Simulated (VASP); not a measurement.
Here is a VASP 6.6.1 calculation.

File INCAR:

```
SYSTEM = Na
  PREC = Accurate
  ENCUT = 500
  EDIFF = 1E-7
  ISMEAR = -1
  SIGMA = 0.05
  LREAL = .False.
  LASPH = .True.
  NELM = 120
  ALGO = Normal
  ISIF = 3
  LWAVE = .False.
  LCHARG = .False.
  GGA = RE
  IBRION = 2
  NSW = 80
  EDIFFG = -0.02
  GGA_COMPAT = .False.
  NELMIN = 4
```

Contents of KPOINTS:

```
regular mesh
0
Gamma
  8 8 8
  0 0 0
```

The input POSCAR:

```
Na
1.0
   -2.1410000000      2.1410000000      2.1410000000
    2.1410000000     -2.1410000000      2.1410000000
    2.1410000000      2.1410000000     -2.1410000000
Na
1
Direct
    0.0000000000      0.0000000000      0.0000000000
```

Potentials or basis: VASP PAW PBE potentials, release 64 (Na_pv).

Launch:

```sh
$ cat potpaw_PBE.64/Na_pv/POTCAR > POTCAR
$ mpirun -np 1 vasp_std > vasp.out
```

(1) What does it give for the band gap on the k mesh?

Answers

(1) zero (an odd number of electrons rules out a gap without spin polarisation).

Timing: the revPBE cell relaxation behind this took 9.4 s on one MPI rank of Intel Xeon 8481C. The host was shared, so the time is rough.
